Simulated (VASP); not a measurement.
# HPbNO4 in VASP: a series of runs, part 2 of 2

VASP 6.6.1. Earlier steps stand in the parts before.

**3. Single point, PBE**

This run uses another cell than the first one, of 15.07 Å³/atom.

INCAR

```
SYSTEM = HPbNO4
ALGO = Normal
EDIFF = 1E-6
ENCUT = 520
GGA = PE
ISIF = 2
ISMEAR = -1
LASPH = .TRUE.
LCHARG = .FALSE.
LREAL = .FALSE.
LWAVE = .FALSE.
NBANDS = 57
NELM = 60
PREC = Accurate
SIGMA = 0.05
```

KPOINTS

```
k-points
0
G
  5 6 4
  0 0 0
```

POSCAR

```
HPbNO4
1.0
    6.8587700000      0.0000000000      0.0000000000
    0.0000000000      4.2286500000      0.0000000000
   -3.3910100000      0.0000000000      7.2745900000
H Pb N O
2 2 2 8
Direct
    0.2254900000      0.7500000000      0.5073000000
    0.7745100000      0.2500000000      0.4927000000
    0.3022900000      0.2500000000      0.2849400000
    0.6977100000      0.7500000000      0.7150600000
    0.2148400000      0.7500000000      0.8356700000
    0.7851600000      0.2500000000      0.1643300000
    0.3307800000      0.7500000000      0.4533800000
    0.4090900000      0.7500000000      0.8690100000
    0.1550800000      0.7500000000      0.9653700000
    0.0708300000      0.7500000000      0.6695500000
    0.6692200000      0.2500000000      0.5466100000
    0.5909100000      0.2500000000      0.1309900000
    0.8449200000      0.2500000000      0.0346300000
    0.9291700000      0.2500000000      0.3304500000
```

Potentials or basis: VASP PAW PBE potentials, release 64 (H, Pb_d, N, O).

On the command line:

```
> cat potpaw_PBE.64/H/POTCAR potpaw_PBE.64/Pb_d/POTCAR potpaw_PBE.64/N/POTCAR potpaw_PBE.64/O/POTCAR > POTCAR
> mpirun -np 1 vasp_std > vasp.out
```

OUTCAR:

```text
SYSTEM = HPbNO4
   EDIFF = 1E-6
   ENCUT = 520
   GGA = PE
   ISIF = 2
   ISMEAR = -1
   LASPH = .TRUE.
   LREAL = .FALSE.
   NELM = 60
   PREC = Accurate

 ion  position               nearest neighbor table
   1  0.225  0.750  0.507-   7 0.99
   2  0.775  0.250  0.493-  11 0.99
   3  0.302  0.250  0.285-   7 2.47   7 2.47  11 2.51  14 2.73  12 2.74  13 2.92   4 3.98   4 3.98

[... 1663 lines left out ...]
 -----------------------------------------------------------------------------
  energy-cutoff  :      520.00
  volume of cell :      210.99
      direct lattice vectors                 reciprocal lattice vectors
     6.858770000  0.000000000  0.000000000     0.145798737  0.000000000  0.067963277
     0.000000000  4.228650000  0.000000000     0.000000000  0.236482092  0.000000000
    -3.391010000  0.000000000  7.274590000     0.000000000  0.000000000  0.137464792

 POSITION                                       TOTAL-FORCE (eV/Angst)
 -----------------------------------------------------------------------------------
     -0.17368      3.17149      3.69040        -0.091097      0.000000      0.035989
      3.64144      1.05716      3.58419         0.093307      0.000000     -0.037037
      1.10710      1.05716      2.07282         0.009489      0.000000     -0.008999
      2.36066      3.17149      5.20177        -0.009370      0.000000      0.008728
     -1.36023      3.17149      6.07916        -0.089082      0.000000     -0.021574
      4.82799      1.05716      1.19543         0.089014      0.000000      0.021700
      0.73133      3.17149      3.29815         0.073723      0.000000     -0.030595
     -0.14097      3.17149      6.32169         0.457611      0.000000      0.077317
     -2.20992      3.17149      7.02267        -0.241822      0.000000      0.260475
     -1.78464      3.17149      4.87070        -0.113145      0.000000     -0.314695
      2.73647      1.05716      3.97636        -0.076083      0.000000      0.032040
      3.60873      1.05716      0.95290        -0.457575      0.000000     -0.077363
      5.67768      1.05716      0.25192         0.241860      0.000000     -0.260598
      5.25240      1.05716      2.40389         0.113168      0.000000      0.314615
 -----------------------------------------------------------------------------------
    total drift:                                0.000052     -0.000000      0.000023

  FREE ENERGIE OF THE ION-ELECTRON SYSTEM (eV)
  ---------------------------------------------------
  free  energy   TOTEN  =       -81.1080083242 eV

  energy  without entropy=      -81.1080083242  energy(sigma->0) =      -81.10800832
```

OSZICAR:

```text
N       E                     dE             d eps       ncg     rms          rms(c)
DAV:   1     0.103952520688E+04    0.10395E+04   -0.43119E+04  5016   0.160E+03
DAV:   2     0.770431143773E+02   -0.96248E+03   -0.90455E+03  5584   0.437E+02
DAV:   3    -0.809980364559E+02   -0.15804E+03   -0.15349E+03  6113   0.199E+02
DAV:   4    -0.904505481835E+02   -0.94525E+01   -0.93557E+01  6463   0.540E+01
DAV:   5    -0.908732643045E+02   -0.42272E+00   -0.42216E+00  7200   0.104E+01    0.209E+01
DAV:   6    -0.811624594085E+02    0.97108E+01   -0.37335E+01  6979   0.322E+01    0.822E+00
DAV:   7    -0.811837780989E+02   -0.21319E-01   -0.44196E+00  5862   0.101E+01    0.505E+00
DAV:   8    -0.811506137088E+02    0.33164E-01   -0.12134E+00  6479   0.588E+00    0.166E+00
DAV:   9    -0.811014487145E+02    0.49165E-01   -0.19506E-01  6888   0.297E+00    0.535E-01
DAV:  10    -0.811069625567E+02   -0.55138E-02   -0.59101E-02  6397   0.114E+00    0.280E-01
DAV:  11    -0.811075323477E+02   -0.56979E-03   -0.48597E-03  7136   0.509E-01    0.838E-02
DAV:  12    -0.811079447854E+02   -0.41244E-03   -0.65330E-04  5817   0.138E-01    0.301E-02
DAV:  13    -0.811080037238E+02   -0.58938E-04   -0.92291E-05  6112   0.523E-02    0.144E-02
DAV:  14    -0.811080075343E+02   -0.38105E-05   -0.16367E-05  6681   0.235E-02    0.643E-03
DAV:  15    -0.811080083242E+02   -0.78991E-06   -0.21456E-06  4576   0.105E-02
   1 F= -.81108008E+02 E0= -.81108008E+02  d E =-.511977E-10
```

stdout:

```text
POSCAR found type information on POSCAR H PbN O
 POSCAR found :  4 types and      14 ions
 scaLAPACK will be used
 LDA part: xc-table for (Slater+PW92), standard interpolation
 POSCAR, INCAR and KPOINTS ok, starting setup
 FFT: planning ... GRIDC
 FFT: planning ... GRID_SOFT
 FFT: planning ... GRID
 WAVECAR not read
 entering main loop
```

Run time: 16 min. Hardware: 1 thread of Intel Xeon 8481C, shared host; peak memory 0.59 GiB.

Results:

- Free energy: -81.1080 eV
- Pressure: 0.6 GPa
- Largest force: 0.464 eV/Å
- Band gap on the k mesh: 3.06 eV (least direct gap 3.27 eV)

Forces on the atoms (eV/Å):
```
H   -0.091  0.000  0.036
H    0.093  0.000 -0.037
Pb   0.009  0.000 -0.009
Pb  -0.009  0.000  0.009
N   -0.089  0.000 -0.022
N    0.089  0.000  0.022
O    0.074  0.000 -0.031
O    0.458  0.000  0.077
O   -0.242  0.000  0.260
O   -0.113  0.000 -0.315
O   -0.076  0.000  0.032
O   -0.458  0.000 -0.077
O    0.242  0.000 -0.261
O    0.113  0.000  0.315
```

Stress tensor (GPa, compression positive):
```
 1.10  0.00 -0.03
 0.00 -0.17  0.00
-0.03  0.00  0.79
```

Caveat: the standard files for N, O and F lose accuracy on very short bonds; spin-orbit coupling is left out, which moves the levels of the heavy elements. A k mesh can miss the band edges.

**4. Single point, revPBE**

This run uses another cell than the first one, of 15.07 Å³/atom.

INCAR

```
SYSTEM = HPbNO4
ALGO = Normal ; EDIFF = 1E-6
ENCUT = 520 ; GGA = RE
ISIF = 2 ; ISMEAR = -1
LASPH = .TRUE. ; LCHARG = .FALSE.
LREAL = .FALSE. ; LWAVE = .FALSE.
NBANDS = 57 ; NELM = 100
PREC = Accurate ; SIGMA = 0.05
```

KPOINTS is that of step 3.

POSCAR is that of step 3.

Potentials or basis: VASP PAW PBE potentials, release 64 (H, Pb_d, N, O).

On the command line:

```
> cat potpaw_PBE.64/H/POTCAR potpaw_PBE.64/Pb_d/POTCAR potpaw_PBE.64/N/POTCAR potpaw_PBE.64/O/POTCAR > POTCAR
> mpirun -np 1 vasp_std > vasp.out
```

OUTCAR:

```text
SYSTEM = HPbNO4
   EDIFF = 1E-6
   ENCUT = 520
   GGA = RE
   ISIF = 2
   ISMEAR = -1
   LASPH = .TRUE.
   LREAL = .FALSE.
   NELM = 100
   PREC = Accurate

 ion  position               nearest neighbor table
   1  0.225  0.750  0.507-   7 0.99
   2  0.775  0.250  0.493-  11 0.99
   3  0.302  0.250  0.285-   7 2.47   7 2.47  11 2.51  14 2.73  12 2.74  13 2.92   4 3.98   4 3.98

   4  0.698  0.750  0.715-  11 2.47  11 2.47   7 2.51  10 2.73   8 2.74   9 2.92   3 3.98   3 3.98

   5  0.215  0.750  0.836-   8 1.24   9 1.27  10 1.28
   6  0.785  0.250  0.164-  12 1.24  13 1.27  14 1.28
   7  0.331  0.750  0.453-   1 0.99   3 2.47   3 2.47   4 2.51
   8  0.409  0.750  0.869-   5 1.24   4 2.74
   9  0.155  0.750  0.965-   5 1.27   4 2.92
  10  0.071  0.750  0.670-   5 1.28   4 2.73
  11  0.669  0.250  0.547-   2 0.99   4 2.47   4 2.47   3 2.51
  12  0.591  0.250  0.131-   6 1.24   3 2.74
[... 1636 lines left out ...]
     56      10.4280      0.00000

 [... further k-points ...]

 [bands above 56 left out]

------------------------ aborting loop because EDIFF is reached ----------------------------------------

  FORCE on cell =-STRESS in cart. coord.  units (eV):
  Direction    XX          YY          ZZ          XY          YZ          ZX
  --------------------------------------------------------------------------------------
  -------------------------------------------------------------------------------------
  Total        4.3263376      1.6486851      3.8937200      0.0000000      0.0000000      0.0373163
  in kB       32.8529584     12.5196386     29.5677856      0.0000000      0.0000000      0.2833696
  external PRESSURE =      24.9801275 kB  Pullay stress =       0.0000000 kB

 VOLUME and BASIS-vectors are now :
 -----------------------------------------------------------------------------
  energy-cutoff  :      520.00
  volume of cell :      210.99
      direct lattice vectors                 reciprocal lattice vectors
     6.858770000  0.000000000  0.000000000     0.145798737  0.000000000  0.067963277
     0.000000000  4.228650000  0.000000000     0.000000000  0.236482092  0.000000000
    -3.391010000  0.000000000  7.274590000     0.000000000  0.000000000  0.137464792

 POSITION                                       TOTAL-FORCE (eV/Angst)
 -----------------------------------------------------------------------------------
     -0.17368      3.17149      3.69040         0.008370      0.000000     -0.011921
      3.64144      1.05716      3.58419        -0.006045      0.000000      0.010818
      1.10710      1.05716      2.07282         0.007409      0.000000     -0.045985
      2.36066      3.17149      5.20177        -0.007281      0.000000      0.045718
     -1.36023      3.17149      6.07916        -0.105730      0.000000     -0.048833
      4.82799      1.05716      1.19543         0.105683      0.000000      0.048930
      0.73133      3.17149      3.29815        -0.042230      0.000000      0.003452
     -0.14097      3.17149      6.32169         0.640110      0.000000      0.120680
     -2.20992      3.17149      7.02267        -0.364595      0.000000      0.408627
     -1.78464      3.17149      4.87070        -0.165217      0.000000     -0.482918
      2.73647      1.05716      3.97636         0.039685      0.000000     -0.001922
      3.60873      1.05716      0.95290        -0.640041      0.000000     -0.120732
      5.67768      1.05716      0.25192         0.364626      0.000000     -0.408728
      5.25240      1.05716      2.40389         0.165256      0.000000      0.482813
 -----------------------------------------------------------------------------------
    total drift:                               -0.000066     -0.000000      0.000060

  FREE ENERGIE OF THE ION-ELECTRON SYSTEM (eV)
  ---------------------------------------------------
  free  energy   TOTEN  =       -77.7550651054 eV

  energy  without entropy=      -77.7550651053  energy(sigma->0) =      -77.75506511
```

Wall time 12 min (1 thread of Intel Xeon (Emerald Rapids), shared host); peak memory 0.59 GiB.

Results:

```yaml
Free_energy: -77.7551 eV
Pressure: 2.5 GPa
Largest_force: 0.651 eV/Å
Band_gap_on_the_k_mesh: 3.13 eV (least direct gap 3.33 eV)
```

Forces on the atoms (eV/Å):
```
H    0.008  0.000 -0.012
H   -0.006  0.000  0.011
Pb   0.007  0.000 -0.046
Pb  -0.007  0.000  0.046
N   -0.106  0.000 -0.049
N    0.106  0.000  0.049
O   -0.042  0.000  0.003
O    0.640  0.000  0.121
O   -0.365  0.000  0.409
O   -0.165  0.000 -0.483
O    0.040  0.000 -0.002
O   -0.640  0.000 -0.121
O    0.365  0.000 -0.409
O    0.165  0.000  0.483
```

Stress tensor (GPa, compression positive):
```
3.29 0.00 0.03
0.00 1.25 0.00
0.03 0.00 2.96
```

Levels at points of the mesh, in eV from the valence-band top:
| k point | band 40 | band 41 | band 42 | band 43 | band 44 | band 45 | band 46 | band 47 | band 48 | band 49 |
| --- | --- | --- | --- | --- | --- | --- | --- | --- | --- | --- |
| (0.00, 0.00, 0.00) | -1.43 | -1.28 | -0.32 | -0.30 | -0.05 | 3.28 | 3.92 | 4.33 | 4.35 | 5.72 |
| (0.00, 0.50, 0.00) | -1.27 | -0.61 | -0.61 | -0.25 | -0.25 | 3.35 | 3.35 | 4.80 | 4.80 | 5.76 |
| (0.00, 0.00, 0.50) | -1.42 | -1.31 | -0.39 | -0.19 | -0.19 | 3.34 | 3.80 | 4.28 | 4.33 | 5.36 |
| (0.00, 0.50, 0.50) | -1.32 | -0.66 | -0.66 | -0.23 | -0.23 | 3.32 | 3.32 | 4.91 | 4.91 | 5.80 |

Caveat: the standard files for N, O and F lose accuracy on very short bonds; the PAW data sets were made with another functional, which shifts forces and pressure a little; spin-orbit coupling is left out, which moves the levels of the heavy elements. A k mesh can miss the band edges.

**5. Single point, LDA**

This run uses another cell than the first one, of 15.07 Å³/atom.

INCAR

```
PREC = Accurate
ENCUT = 520
EDIFF = 1E-6
ISMEAR = -1
SIGMA = 0.05
LREAL = F
LASPH = T
NELM = 100
ALGO = Normal
ISIF = 2
LWAVE = F
LCHARG = F
NBANDS = 57
```

KPOINTS

```
Automatic mesh
0
Gamma
  5 6 4
```

POSCAR is that of step 4.

Potentials or basis: VASP PAW LDA potentials, release 64 (H, Pb_d, N, O).

On the command line:

```
> cat potpaw_LDA.64/H/POTCAR potpaw_LDA.64/Pb_d/POTCAR potpaw_LDA.64/N/POTCAR potpaw_LDA.64/O/POTCAR > POTCAR
> mpirun -np 1 vasp_std > vasp.out
```

Run time: 12 min. Hardware: 1 thread of Intel Xeon (Emerald Rapids), shared host; peak memory 0.54 GiB.

The run converged. Its results:

- Free energy: -89.4822 eV
- Pressure: -4.7 GPa
- Largest force: 0.617 eV/Å
- Band gap on the k mesh: 2.95 eV (least direct gap 3.15 eV)

Forces in eV/Å, atoms in the order of the input:
```
H   -0.468  0.000  0.227
H    0.471  0.000 -0.228
Pb   0.018  0.000  0.250
Pb  -0.018  0.000 -0.250
N   -0.079  0.000  0.048
N    0.079  0.000 -0.048
O    0.582  0.000 -0.196
O   -0.206  0.000 -0.107
O    0.222  0.000 -0.319
O    0.077  0.000  0.343
O   -0.585  0.000  0.197
O    0.206  0.000  0.107
O   -0.222  0.000  0.319
O   -0.077  0.000 -0.343
```

Stress tensor (GPa, compression positive):
```
-5.03  0.00 -0.32
 0.00 -3.77  0.00
-0.32  0.00 -5.30
```

Levels at points of the mesh, in eV from the valence-band top:
```csv
k point,band 41,band 42,band 43,band 44,band 45,band 46,band 47,band 48
"(0.00, 0.00, 0.00)",-1.31,-0.34,-0.30,-0.04,3.15,3.83,4.04,4.07
"(0.00, 0.50, 0.00)",-0.62,-0.62,-0.25,-0.25,3.19,3.19,4.58,4.58
"(0.00, 0.00, 0.50)",-1.32,-0.39,-0.19,-0.19,3.21,3.71,3.95,4.02
"(0.00, 0.50, 0.50)",-0.69,-0.69,-0.23,-0.23,3.16,3.16,4.70,4.70
```

Caveat: the standard files for N, O and F lose accuracy on very short bonds; the cell stands under tension; spin-orbit coupling is left out, which moves the levels of the heavy elements. A k mesh can miss the band edges.

**6. Single point, PBE (atoms moved at random)**

INCAR

```
ALGO = Normal
EDIFF = 1E-6
ENCUT = 520
GGA = PE
ISIF = 2
ISMEAR = -1
LASPH = True
LCHARG = False
LREAL = False
LWAVE = False
NBANDS = 57
NELM = 100
PREC = Accurate
SIGMA = 0.05
```

KPOINTS

```
k-points
0
Gamma
  5 6 4
```

POSCAR

```
HPbNO4
1.0
    6.8587700000      0.0000000000      0.0000000000
    0.0000000000      4.2286500000      0.0000000000
   -3.3910100000      0.0000000000      7.2745900000
H Pb N O
2 2 2 8
Direct
    0.2188380000      0.7408940000      0.5112740000
    0.7731160000      0.2406080000      0.4957300000
    0.3092630000      0.2551920000      0.2852080000
    0.6983600000      0.7426560000      0.7124100000
    0.2070430000      0.7371490000      0.8353500000
    0.7869660000      0.2599090000      0.1639540000
    0.3219840000      0.7460590000      0.4515100000
    0.4051140000      0.7534600000      0.8645820000
    0.1517960000      0.7546150000      0.9660210000
    0.0683680000      0.7542860000      0.6727110000
    0.6557830000      0.2421270000      0.5447550000
    0.5896100000      0.2517330000      0.1276590000
    0.8442550000      0.2654020000      0.0351990000
    0.9251130000      0.2493310000      0.3254960000
```

Potentials or basis: VASP PAW PBE potentials, release 64 (H, Pb_d, N, O).

On the command line:

```
> cat potpaw_PBE.64/H/POTCAR potpaw_PBE.64/Pb_d/POTCAR potpaw_PBE.64/N/POTCAR potpaw_PBE.64/O/POTCAR > POTCAR
> mpirun -np 1 vasp_std > vasp.out
```

It took 16 min on 1 thread of AMD EPYC 9755, shared host; peak memory 0.67 GiB.

It converged, with:

- Free energy: -80.8213 eV
- Pressure: 1.2 GPa
- Largest force: 3.144 eV/Å
- Band gap on the k mesh: 2.95 eV (least direct gap 3.08 eV)

Forces on the atoms (eV/Å):
```
H    0.797  0.069 -0.412
H   -1.530  0.035  0.416
Pb  -0.269 -0.082 -0.171
Pb  -0.530  0.005  0.210
N    2.470  1.672  0.994
N   -1.450 -0.415 -1.115
O   -0.529 -0.024  0.379
O   -0.879 -0.603  0.215
O   -0.413 -0.559  0.524
O   -0.974 -0.511 -1.811
O    2.014  0.033 -0.446
O   -0.341  0.143  0.086
O    1.020  0.156 -1.045
O    0.614  0.078  2.177
```

Stress tensor (GPa, compression positive):
```
-0.98 -0.07  1.43
-0.07  0.07 -0.08
 1.43 -0.08  4.47
```

Levels at points of the mesh, in eV from the valence-band top:
| k point | band 41 | band 42 | band 43 | band 44 | band 45 | band 46 | band 47 | band 48 |
| --- | --- | --- | --- | --- | --- | --- | --- | --- |
| (0.00, 0.00, 0.00) | -1.26 | -0.36 | -0.30 | -0.06 | 3.13 | 3.88 | 4.04 | 4.27 |
| (0.00, 0.50, 0.00) | -0.81 | -0.61 | -0.28 | -0.16 | 3.09 | 3.39 | 4.54 | 4.67 |
| (0.00, 0.00, 0.50) | -1.29 | -0.43 | -0.28 | -0.10 | 3.17 | 3.78 | 3.96 | 4.24 |
| (0.00, 0.50, 0.50) | -0.83 | -0.69 | -0.27 | -0.14 | 3.04 | 3.34 | 4.68 | 4.80 |

Caveat: the cell differs from its parent crystal (atoms moved at random); the standard files for N, O and F lose accuracy on very short bonds; the stress differs along the axes, from -1 to 4 GPa; spin-orbit coupling is left out, which moves the levels of the heavy elements; forces of over 1 eV/Å act on the atoms, so gaps and moduli don't describe the material at rest. A k mesh can miss the band edges.

**7. Overview**

```tsv
level	potentials or basis	cell	k mesh	cutoff (eV)	gap on the mesh (eV)	pressure (GPa)	largest force (eV/Å)
PBEsol	VASP PAW PBE potentials, release 64 (H_h, Pb_d, N_h, O_h)	a = 6.733, b = 4.135, c = 7.855 Å, angles 90.0, 115.6, 90.0°, 14 atoms, atomic positions A	3 × 5 × 3	1340	3.00	-0.1	0.10
PBE	VASP PAW PBE potentials, release 64 (H, Pb_d, N, O)	a = 6.859, b = 4.229, c = 8.026 Å, angles 90.0, 115.0, 90.0°, 14 atoms, atomic positions B	5 × 6 × 4	520	3.06	0.6	0.46
revPBE	VASP PAW PBE potentials, release 64 (H, Pb_d, N, O)	a = 6.859, b = 4.229, c = 8.026 Å, angles 90.0, 115.0, 90.0°, 14 atoms, atomic positions B	5 × 6 × 4	520	3.13	2.5	0.65
LDA	VASP PAW LDA potentials, release 64 (H, Pb_d, N, O)	a = 6.859, b = 4.229, c = 8.026 Å, angles 90.0, 115.0, 90.0°, 14 atoms, atomic positions B	5 × 6 × 4	520	2.95	-4.7	0.62
PBE	VASP PAW PBE potentials, release 64 (H, Pb_d, N, O)	a = 6.859, b = 4.229, c = 8.026 Å, angles 90.0, 115.0, 90.0°, 14 atoms, atomic positions C	5 × 6 × 4	520	2.95	1.2	3.14
```

Alike in all rows: task single point; no spin polarisation; smearing fermi-dirac 0.05 eV.

Caveats: spin-orbit coupling is left out, which moves the levels of the heavy elements; the standard files for N, O and F lose accuracy on very short bonds (at least some runs); the PAW data sets were made with another functional, which shifts forces and pressure a little (at least some runs); the cell stands under tension (at least some runs); the stress differs along the axes, from -1 to 4 GPa (at least some runs); forces of over 1 eV/Å act on the atoms, so gaps and moduli don't describe the material at rest (at least some runs).

Absolute energies hang on the potentials; compare differences alone.
